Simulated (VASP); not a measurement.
Input of a VASP 6.6.1 run:

File INCAR:

```
PREC = Accurate
ENCUT = 600
EDIFF = 1E-6
ISMEAR = 0
SIGMA = 0.1
LREAL = False
LASPH = True
NELM = 120
ALGO = Normal
ISIF = 2
LWAVE = False
LCHARG = False
GGA = PE
IVDW = 12
NBANDS = 9
GGA_COMPAT = False
```

File KPOINTS:

```
regular mesh
0
Gamma
  15 15 8
```

The input POSCAR:

```
Mg
1.0
    3.1504583500      0.0000000000      0.0000000000
   -1.5752291750      2.7283769647      0.0000000000
    0.0000000000      0.0000000000      5.0481472249
Mg
2
Direct
    0.3333333333      0.6666666667      0.2500000000
    0.6666666667      0.3333333333      0.7500000000
```

Potentials or basis: VASP PAW PBE potentials, release 64 (Mg).

The run is started by

```bash
$ cat potpaw_PBE.64/Mg/POTCAR > POTCAR
$ mpirun -np 1 vasp_std > vasp.out
```

Q: What does it give for the dispersion energy per atom?

A: -0.300 eV.

Q: What does it give for the pressure?

A: -0.1 GPa.

Q: What does it give for the band gap on the k mesh?

A: Zero (bands 2 and 3 overlap by 2.02 eV).

The PBE+D3(BJ) single point behind this (2 atoms in its input) took 33 s (wall time) on one MPI rank of Intel Xeon 8481C. The host was shared, so the time is rough.
